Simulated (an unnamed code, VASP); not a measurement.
## CaH3 in VASP and in the unnamed code

```
Ca H
1.0
     5.63497    0.00000    0.00000
     0.00000    5.63497    0.00000
     0.00000    0.00000    4.26131
Ca H
2 6
Direct
  0.50000 0.50000 0.00000
  0.00000 0.00000 0.00000
  0.94416 0.44416 0.00000
  0.55584 0.94416 0.00000
  0.50000 0.50000 0.50000
  0.05584 0.55584 0.00000
  0.44416 0.05584 0.00000
  0.00000 0.00000 0.50000
```

Alike in both runs: functional PBE; k mesh 8 × 8 × 10; occupations gaussian, width 0.1 eV; no spin polarisation.

The unnamed code relaxed the structure, and its values are those at the end. VASP's run is a single point on that final structure, the one shown.

```csv
,VASP,unnamed code
version,VASP 6.6.1,unnamed code
potentials or method,"VASP PAW PBE potentials, release 64 (Ca_sv, H)","scalar-relativistic, plane waves, PAW"
plane-wave cutoff (eV),520,420
valence electrons in the cell,26,26
```

|  | VASP | unnamed code | unnamed code less VASP |
| --- | --- | --- | --- |
| gap on the k mesh at the Fermi level (eV) | none | none | - |
| pressure (GPa) | 0.0 | 0.0 | +0.03 |

A gap of «none» marks a metal or a gap that the smearing closes.

How long it took:

|  | VASP | unnamed code |
| --- | --- | --- |
| wall time | not given | 31 s |
| run on | 1 core | 1 thread |
| processor | virtual AMD Turin | Arm Neoverse V1 |
| launch command | `mpirun -np 1 vasp_std > vasp.out` | `dft run input.yaml --threads 1 --pin off --max-ram 2048MiB --backend cpu --events-out ev --progress --plain --runs-dir out` |

Each time is that of a single run on a shared host, so it is rough. The unnamed code's time covers its whole relaxation, of 2 steps. The unnamed code was a development build. These times show the scale of the cost.
